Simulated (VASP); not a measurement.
# BeTe (F-43m) in VASP: further runs

Runs on BeTe. Level: HSE06. Tasks: single point.

Program: VASP 6.6.1. These are calculated values, not measurements. Logs are shortened: lines on timing, memory, paths and dates and some standing lists are left out, and cuts for length are marked.

## Step 1: The cell of the first run

Symmetry: F-43m, No. 216, cubic system. The conventional cell has a = 5.613 Å, b = 5.613 Å, c = 5.613 Å, α = 90.00°, β = 90.00°, γ = 90.00°. Within 3.2 Å of Te (site symmetry -43m) lie 4 Be at 2.43 Å. Within 3.2 Å of Be (site symmetry -43m) lie 4 Te at 2.43 Å.

## Step 2: Single point, HSE06

POSCAR

```
BeTe
1.0
    0.0000000000      2.8064515486      2.8064515486
    2.8064515486      0.0000000000      2.8064515486
    2.8064515486      2.8064515486      0.0000000000
Te Be
1 1
Direct
    0.7500000000      0.7500000000      0.7500000000
    0.0000000000      0.0000000000      0.0000000000
```

INCAR.step1

```
SYSTEM = BeTe
  ALGO = Normal
  EDIFF = 1E-5
  ENCUT = 520
  GGA = PE
  ISIF = 2
  ISMEAR = -1
  LASPH = .TRUE.
  LCHARG = .FALSE.
  LREAL = .FALSE.
  LWAVE = .TRUE.
  NBANDS = 11
  NELM = 80
  PREC = Accurate
  SIGMA = 0.05
```

INCAR.step2

```
SYSTEM = BeTe
  ALGO = Normal
  EDIFF = 1E-7
  ENCUT = 520
  GGA = PE
  HFSCREEN = 0.2079
  ISIF = 2
  ISMEAR = -1
  ISTART = 1
  LASPH = .TRUE.
  LCHARG = .FALSE.
  LHFCALC = .TRUE.
  LREAL = .FALSE.
  LWAVE = .FALSE.
  NBANDS = 11
  NELM = 80
  PREC = Accurate
  PRECFOCK = Normal
  SIGMA = 0.05
```

KPOINTS

```
k-points
0
G
  6 6 6
  0 0 0
```

Potentials or basis: VASP PAW PBE potentials, release 64 (Te, Be).

Launch:

```sh
$ cat potpaw_PBE.64/Te/POTCAR potpaw_PBE.64/Be/POTCAR > POTCAR
$ cp INCAR.step1 INCAR
$ mpirun -np 1 vasp_std > vasp.out
$ cp INCAR.step2 INCAR
$ mpirun -np 1 vasp_std > vasp.out
```

OUTCAR:

```text
SYSTEM = BeTe
   EDIFF = 1E-7
   ENCUT = 520
   GGA = PE
   HFSCREEN = 0.2079
   ISIF = 2
   ISMEAR = -1
   ISTART = 1
   LASPH = .TRUE.
   LHFCALC = .TRUE.
   LREAL = .FALSE.
   NELM = 80
   PREC = Accurate
   PRECFOCK = Normal

 ion  position               nearest neighbor table
   1  0.750  0.750  0.750-   2 2.43   2 2.43   2 2.43   2 2.43
   2  0.000  0.000  0.000-   1 2.43   1 2.43   1 2.43   1 2.43

  LATTYP: Found a face centered cubic cell.
 ALAT       =     5.6129030972

  Lattice vectors:

 A1 = (   0.0000000000,   2.8064515486,   2.8064515486)
 A2 = (   2.8064515486,   0.0000000000,   2.8064515486)
 A3 = (   2.8064515486,   2.8064515486,   0.0000000000)

Analysis of symmetry for initial positions (statically):
=====================================================================
 Subroutine PRICEL returns:
 Original cell was already a primitive cell.

 Routine SETGRP: Setting up the symmetry group for a
 face centered cubic supercell.

 Subroutine GETGRP returns: Found 24 space group operations
 (whereof 24 operations were pure point group operations)
 out of a pool of 48 trial point group operations.

The static configuration has the point symmetry T_d .

Analysis of symmetry for dynamics (positions and initial velocities):
=====================================================================
 Subroutine PRICEL returns:
 Original cell was already a primitive cell.

 Routine SETGRP: Setting up the symmetry group for a
 face centered cubic supercell.

 Subroutine GETGRP returns: Found 24 space group operations
 (whereof 24 operations were pure point group operations)
 out of a pool of 48 trial point group operations.

The dynamic configuration has the point symmetry T_d .

 Subroutine INISYM returns: Found 24 space group operations
 (whereof 24 operations are pure point group operations),
 and found     1 'primitive' translations

----------------------------------------------------------------------------------------

                                     Primitive cell

  volume of cell :      44.2082

  direct lattice vectors                    reciprocal lattice vectors
     0.000000000  2.806451549  2.806451549    -0.178160924  0.178160924  0.178160924
     2.806451549  0.000000000  2.806451549     0.178160924 -0.178160924  0.178160924
     2.806451549  2.806451549  0.000000000     0.178160924  0.178160924 -0.178160924

  length of vectors
     3.968921842  3.968921842  3.968921842     0.308583772  0.308583772  0.308583772

  position of ions in fractional coordinates (direct lattice)
     0.750000000  0.750000000  0.750000000
     0.000000000  0.000000000  0.000000000

  ion indices of the primitive-cell ions
   primitive index   ion index
                 1           1
                 2           2

----------------------------------------------------------------------------------------

 KPOINTS: k-points

Automatic generation of k-mesh.
 Grid dimensions read from file:
 generate k-points for:    6    6    6

 Generating k-lattice:

  Cartesian coordinates                     Fractional coordinates (reciprocal lattice)
    -0.029693487  0.029693487  0.029693487     0.166666667  0.000000000  0.000000000
     0.029693487 -0.029693487  0.029693487     0.000000000  0.166666667  0.000000000
     0.029693487  0.029693487 -0.029693487     0.000000000  0.000000000  0.166666667

  Length of vectors
     0.051430629  0.051430629  0.051430629

  Shift w.r.t. Gamma in fractional coordinates (k-lattice)
     0.000000000  0.000000000  0.000000000

 Subroutine IBZKPT returns following result:
 ===========================================

 Found     16 irreducible k-points:

 Following reciprocal coordinates:
            Coordinates               Weight
  0.000000  0.000000  0.000000      1.000000
  0.166667  0.000000  0.000000      8.000000
  0.333333  0.000000  0.000000      8.000000
  0.500000  0.000000  0.000000      4.000000
  0.166667  0.166667  0.000000      6.000000
  0.333333  0.166667  0.000000     24.000000
[... 8 lines left out ...]
 -0.333333  0.333333  0.166667     24.000000
 -0.333333  0.500000  0.166667     12.000000
   k-points           NKPTS =     16   k-points in BZ     NKDIM =    216   number of bands    NBANDS=     11
   number of dos      NEDOS =    301   number of ions     NIONS =      2
   total plane-waves  NPLWV =  27000
   dimension x,y,z NGX =    30 NGY =   30 NGZ =   30
   dimension x,y,z NGXF=    60 NGYF=   60 NGZF=   60
   ions per type =               1   1
   NGX,Y,Z   is equivalent  to a cutoff of  12.57, 12.57, 12.57 a.u.
   NGXF,Y,Z  is equivalent  to a cutoff of  25.13, 25.13, 25.13 a.u.
 SYSTEM =  BeTe
   PREC   = accura    normal or accurate (medium, high low for compatibility)
   ISTART =      1    job   : 0-new  1-cont  2-samecut
   ICHARG =      0    charge: 1-file 2-atom 10-const
   ISPIN  =      1    spin polarized calculation?
   LNONCOLLINEAR =      F non collinear calculations
   LSORBIT =      F    spin-orbit coupling
   LASPH  =      T    aspherical Exc in radial PAW
   ENCUT  =  520.0 eV  38.22 Ry    6.18 a.u.   7.38  7.38  7.38*2*pi/ulx,y,z
   NELM   =     80;   NELMIN=  2; NELMDL=  0     # of ELM steps
   EDIFF  = 0.1E-06   stopping-criterion for ELM
   LREAL  =      F    real-space projection
   EDIFFG = 0.1E-05   stopping-criterion for IOM
   NSW    =      0    number of steps for IOM
   IBRION =     -1    ionic relax: 0-MD 1-quasi-New 2-CG
   NFREE  =      0    steps in history (QN), initial steepest desc. (CG)
   ISIF   =      2    stress and relaxation
   ISYM   =      3    0-nonsym 1-usesym 2-fastsym
   POTIM  = 0.5000    time-step for ionic-motion
   TEBEG  =    0.0;   TEEND  =   0.0 temperature during run
   PSTRESS=    0.0 pullay stress
   NELECT =       8.0000    total number of electrons
   NUPDOWN=      -1.0000    fix difference up-down
   EMIN   =  10.00;   EMAX   =-10.00  energy-range for DOS
   EFERMI =   0.00;   METHOD = LEGACY
   ISMEAR =    -1;   SIGMA  =   0.05  broadening in eV -4-tet -1-fermi 0-gaus
   EFERMI_NEDOS =   21; number of points for ismear=-14 and -15
   IALGO  =     38    algorithm
   IMIX   =      1    mixing-type and parameters
     AMIX     =   0.40;   BMIX     =  1.00
     AMIX_MAG =   1.60;   BMIX_MAG =  1.00
  volume/ion in A,a.u.               =      22.10       149.17
  Fermi-wavevector in a.u.,A,eV,Ry     =   0.925985  1.749858 11.666291  0.857448
  Thomas-Fermi vector in A             =   2.051898
   LORBIT       =      0    0 simple, 1 ext, 2 COOP (PROOUT), +10 PAW based schemes
   GGA     = PE    functional components
   LHFCALC =     T    Hartree Fock is set to
   PRECFOCK=normal    Normal, Fast or Accurate (Low or Medium for compatibility)
   ENCUT4O =  -1.0   cutoff for four orbital integrals eV
   NKREDX  =     1    reduce k-point grid by
   NKREDY  =     1    reduce k-point grid by
   NKREDZ  =     1    reduce k-point grid by
   AEXX    =    0.2500 exact exchange contribution
   HFSCREEN=    0.2079 screening length (either q_TF or 0.3 A-1)
   HFSCREENC=   0.2079 screening length for correlation (either q_TF or 0.3 A-1)
   ENCUTFOCK=  -1.0 apply spherical cutoff to Coloumb kernel
   IVDW    =     0    specifies the selected vdW correction
   LEPSILON=     F    determine dielectric tensor
   LRPA    =     F    only Hartree local field effects (RPA)
 non-spin polarized calculation
  energy-cutoff  :      520.00
  volume of cell :       44.21
 maximum number of plane-waves:      1243
 NGX is ok and might be reduce to    30

 number of electron       8.0000000 magnetization

 Free energy of the ion-electron system (eV)
  ---------------------------------------------------
  ext. energy  EPLUGINS =         0.00000000
  ---------------------------------------------------
  free energy    TOTEN  =        -8.75240713 eV

  energy without entropy =       -8.75240713  energy(sigma->0) =       -8.75240713

 E-fermi :   5.7208     XC(G=0):  -7.5974

 val. band max:        4.7334401047   @ k =   0.0000   0.0000   0.0000
 cond. band min:       7.3445639126   @ k =   0.5000   0.5000   0.0000
 fundamental gap:      2.6111238079
 Fermi energy:         5.7207690040

 k-point     1 :       0.0000    0.0000    0.0000
  band No.  band energies     occupation
      1      -8.7892      2.00000
      2       4.7334      2.00000
      3       4.7334      2.00000
      4       4.7334      2.00000
      5       9.1951      0.00000
      6       9.1951      0.00000
      7       9.1951      0.00000
      8       9.3985      0.00000
      9      14.1187      0.00000
     10      16.0453      0.00000
     11      16.0453      0.00000

 k-point     2 :       0.1667    0.0000    0.0000
  band No.  band energies     occupation
      1      -8.4960      2.00000
      2       2.5725      2.00000
      3       4.3275      2.00000
      4       4.3275      2.00000
      5       9.0187      0.00000
      6       9.7787      0.00000
      7       9.7787      0.00000
      8      11.5086      0.00000
      9      14.7545      0.00000
     10      14.8185      0.00000
     11      14.8185      0.00000

 k-point     3 :       0.3333    0.0000    0.0000
  band No.  band energies     occupation
      1      -7.7558      2.00000
      2      -0.1988      2.00000
      3       3.7299      2.00000
      4       3.7299      2.00000
      5       8.7104      0.00000
      6      10.2514      0.00000
      7      10.2514      0.00000
      8      13.6008      0.00000
      9      15.1859      0.00000
     10      15.4200      0.00000
     11      15.4201      0.00000
[... 155 lines left out ...]
 k-point    15 :      -0.3333    0.3333    0.1667
  band No.  band energies     occupation
      1      -6.8091      2.00000
      2      -0.6652      2.00000
      3       0.8904      2.00000
      4       2.0997      2.00000
      5      10.0382      0.00000
      6      10.3302      0.00000
      7      12.7273      0.00000
      8      13.0567      0.00000
      9      14.5247      0.00000
     10      17.9317      0.00000
     11      18.7366      0.00000

 k-point    16 :      -0.3333    0.5000    0.1667
  band No.  band energies     occupation
      1      -6.6441      2.00000
      2      -0.6108      2.00000
      3       1.0010      2.00000
      4       1.3519      2.00000
      5       9.2102      0.00000
      6       9.8357      0.00000
      7      13.1772      0.00000
      8      13.5109      0.00000
      9      17.0102      0.00000
     10      17.9010      0.00000
     11      18.8984      0.00000

------------------------ aborting loop because EDIFF is reached ----------------------------------------

  FORCE on cell =-STRESS in cart. coord.  units (eV):
  Direction    XX          YY          ZZ          XY          YZ          ZX
  --------------------------------------------------------------------------------------
  -------------------------------------------------------------------------------------
  Total        0.1340158      0.1340158      0.1340158      0.0000000     -0.0000000      0.0000000
  in kB        4.8569529      4.8569529      4.8569529      0.0000000     -0.0000000      0.0000000
  external PRESSURE =       4.8569529 kB  Pullay stress =       0.0000000 kB

 VOLUME and BASIS-vectors are now :
 -----------------------------------------------------------------------------
  energy-cutoff  :      520.00
  volume of cell :       44.21
      direct lattice vectors                 reciprocal lattice vectors
     0.000000000  2.806451549  2.806451549    -0.178160924  0.178160924  0.178160924
     2.806451549  0.000000000  2.806451549     0.178160924 -0.178160924  0.178160924
     2.806451549  2.806451549  0.000000000     0.178160924  0.178160924 -0.178160924

 POSITION                                       TOTAL-FORCE (eV/Angst)
 -----------------------------------------------------------------------------------
      4.20968      4.20968      4.20968        -0.000000     -0.000000      0.000000
      0.00000      0.00000      0.00000         0.000000      0.000000     -0.000000
 -----------------------------------------------------------------------------------
    total drift:                               -0.000000     -0.000000     -0.000000

  FREE ENERGIE OF THE ION-ELECTRON SYSTEM (eV)
  ---------------------------------------------------
  free  energy   TOTEN  =        -8.7524071259 eV

  energy  without entropy=       -8.7524071258  energy(sigma->0) =       -8.75240713
```

It took 22 min on 1 thread of Intel Xeon Platinum 8275CL at 3.00GHz (Skylake/Cascade Lake), shared host; peak memory 0.29 GiB.

Results:

- Free energy: -8.7524 eV
- Pressure: 0.5 GPa
- Band gap on the k mesh: 2.61 eV (least direct gap 4.46 eV)

Caveat: the PAW data sets were made with another functional, which shifts forces and pressure a little; spin-orbit coupling is left out, which moves the levels of the heavy elements. A k mesh can miss the band edges.

## Step 3: Single point, HSE06

This run uses another cell than the first one, of 22.53 Å³/atom.

POSCAR

```
BeTe
1.0
    0.0000000000      2.8243275181      2.8243275181
    2.8243275181      0.0000000000      2.8243275181
    2.8243275181      2.8243275181      0.0000000000
Te Be
1 1
Direct
    0.7500000000      0.7500000000      0.7500000000
    0.0000000000      0.0000000000      0.0000000000
```

INCAR.step1

```
PREC = Accurate
ENCUT = 520
EDIFF = 1E-5
ISMEAR = -1
SIGMA = 0.05
LREAL = False
LASPH = True
NELM = 80
ALGO = Normal
ISIF = 2
LWAVE = True
LCHARG = False
NBANDS = 11
GGA = PE
```

INCAR.step2

```
PREC = Accurate
ENCUT = 520
EDIFF = 1E-7
ISMEAR = -1
SIGMA = 0.05
LREAL = False
LASPH = True
NELM = 80
ALGO = Normal
ISIF = 2
LWAVE = False
LCHARG = False
GGA = PE
LHFCALC = True
HFSCREEN = 0.2079
PRECFOCK = Normal
NBANDS = 11
ISTART = 1
```

KPOINTS

```
regular mesh
0
Gamma
  6 6 6
```

Potentials or basis: VASP PAW PBE potentials, release 64 (Te, Be).

Launch:

```sh
$ cat potpaw_PBE.64/Te/POTCAR potpaw_PBE.64/Be/POTCAR > POTCAR
$ cp INCAR.step1 INCAR
$ mpirun -np 1 vasp_std > vasp.out
$ cp INCAR.step2 INCAR
$ mpirun -np 1 vasp_std > vasp.out
```

OUTCAR:

```text
PREC = Accurate
   ENCUT = 520
   EDIFF = 1E-7
   ISMEAR = -1
   LREAL = False
   LASPH = True
   NELM = 80
   ISIF = 2
   GGA = PE
   LHFCALC = True
   HFSCREEN = 0.2079
   PRECFOCK = Normal
   ISTART = 1

 ion  position               nearest neighbor table
   1  0.750  0.750  0.750-   2 2.45   2 2.45   2 2.45   2 2.45
   2  0.000  0.000  0.000-   1 2.45   1 2.45   1 2.45   1 2.45

  LATTYP: Found a face centered cubic cell.
 ALAT       =     5.6486550362

  Lattice vectors:

 A1 = (   0.0000000000,   2.8243275181,   2.8243275181)
 A2 = (   2.8243275181,   0.0000000000,   2.8243275181)
 A3 = (   2.8243275181,   2.8243275181,   0.0000000000)

Analysis of symmetry for initial positions (statically):
=====================================================================
 Subroutine PRICEL returns:
 Original cell was already a primitive cell.

 Routine SETGRP: Setting up the symmetry group for a
 face centered cubic supercell.

 Subroutine GETGRP returns: Found 24 space group operations
[... 169 lines left out ...]
 Fermi energy:         5.5052300467

 k-point     1 :       0.0000    0.0000    0.0000
  band No.  band energies     occupation
      1      -8.8673      2.00000
      2       4.5187      2.00000
      3       4.5187      2.00000
      4       4.5187      2.00000
      5       8.9976      0.00000
      6       8.9976      0.00000
      7       8.9976      0.00000
      8       9.0417      0.00000
      9      13.8684      0.00000
     10      15.7880      0.00000
     11      15.7880      0.00000
[... 197 lines left out ...]
 k-point    16 :      -0.3333    0.5000    0.1667
  band No.  band energies     occupation
      1      -6.7973      2.00000
      2      -0.7242      2.00000
      3       0.8846      2.00000
      4       1.2319      2.00000
      5       9.0059      0.00000
      6       9.6242      0.00000
      7      12.8951      0.00000
      8      13.2229      0.00000
      9      16.6929      0.00000
     10      17.5314      0.00000
     11      18.5864      0.00000

------------------------ aborting loop because EDIFF is reached ----------------------------------------

  FORCE on cell =-STRESS in cart. coord.  units (eV):
  Direction    XX          YY          ZZ          XY          YZ          ZX
  --------------------------------------------------------------------------------------
  -------------------------------------------------------------------------------------
  Total       -0.1892043     -0.1892043     -0.1892043     -0.0000000     -0.0000000     -0.0000000
  in kB       -6.7276955     -6.7276955     -6.7276955     -0.0000000     -0.0000000     -0.0000000
  external PRESSURE =      -6.7276955 kB  Pullay stress =       0.0000000 kB

 VOLUME and BASIS-vectors are now :
 -----------------------------------------------------------------------------
  energy-cutoff  :      520.00
  volume of cell :       45.06
      direct lattice vectors                 reciprocal lattice vectors
     0.000000000  2.824327518  2.824327518    -0.177033293  0.177033293  0.177033293
     2.824327518  0.000000000  2.824327518     0.177033293 -0.177033293  0.177033293
     2.824327518  2.824327518  0.000000000     0.177033293  0.177033293 -0.177033293

 POSITION                                       TOTAL-FORCE (eV/Angst)
 -----------------------------------------------------------------------------------
      4.23649      4.23649      4.23649        -0.000000      0.000000     -0.000000
      0.00000      0.00000      0.00000         0.000000     -0.000000      0.000000
 -----------------------------------------------------------------------------------
    total drift:                                0.000000     -0.000000      0.000000

  FREE ENERGIE OF THE ION-ELECTRON SYSTEM (eV)
  ---------------------------------------------------
  free  energy   TOTEN  =        -8.7518778638 eV

  energy  without entropy=       -8.7518778637  energy(sigma->0) =       -8.75187786
```

Wall time 21 min (1 thread of Intel Xeon Platinum 8275CL at 3.00GHz (Skylake/Cascade Lake), shared host); peak memory 0.3 GiB.

What came out:

```yaml
Free_energy: -8.7519 eV
Pressure: -0.7 GPa
Band_gap_on_the_k_mesh: 2.66 eV (least direct gap 4.48 eV)
```

Levels at points of the mesh, in eV from the valence-band top:
```csv
k point,band 2,band 3,band 4,band 5,band 6,band 7
"(0.00, 0.00, 0.00)",0.00,0.00,0.00,4.48,4.48,4.48
"(0.50, 0.00, 0.00)",-6.04,-1.21,-1.21,3.80,5.48,5.48
"(0.50, 0.50, 0.00)",-5.61,-2.84,-2.84,2.66,3.39,11.02
```

Caveat: the PAW data sets were made with another functional, which shifts forces and pressure a little; spin-orbit coupling is left out, which moves the levels of the heavy elements. A k mesh can miss the band edges.
